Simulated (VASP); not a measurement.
Runs of VASP 6.6.1 on YbB2. The structure is hexagonal, space group P6/mmm (No. 191). The conventional cell has a = 3.250 Å, b = 3.250 Å, c = 3.732 Å, α = 90.00°, β = 90.00°, γ = 120.00°. Yb (site symmetry 6/mmm) has 12 B at 2.65 Å and 6 Yb at 3.25 Å within 3.5 Å. Within 2.5 Å of B (site symmetry -6m2) lie 3 B at 1.88 Å. 

```tsv
smearing	gap on the mesh (eV)	pressure (GPa)
fermi-dirac 0.3 eV	none	-6.3
fermi-dirac 0.5 eV	none	-26.7
fermi-dirac 0.1 eV	none	-6.1
fermi-dirac 0.2 eV	none	(a)
```

Alike in all rows: task single point; level LDA; potentials or basis VASP PAW PBE potentials, release 64 (Yb, B); no spin polarisation; cell as given; k mesh 7 × 7 × 6; cutoff (eV) 600.

Problem. Fill in the values left out.

Solution. (a) -6.4.

Caveats: the PAW data sets were made with another functional, which shifts forces and pressure a little; spin-orbit coupling is left out, which moves the levels of the heavy elements; the stress differs along the axes, from -9 to -2 GPa (at least some runs); so wide a smearing shifts energies and pressures (at least some runs); the stress differs along the axes, from -29 to -22 GPa (at least some runs); the stress differs along the axes, from -9 to -1 GPa (at least some runs).

A k mesh can miss the band edges, and the runs leave out spin-orbit coupling on Yb.

A gap of «none» marks levels without a gap at the run's occupations.

Run times: 4 timed runs behind this (LDA single point; inputs of 3 atoms) needed 73 s to 2 min of wall time each, on one MPI rank of Intel Xeon (Emerald Rapids) or Intel Xeon 8481C. Launch command: `mpirun -np 1 vasp_std > vasp.out`. The hosts were shared, so the times are rough.
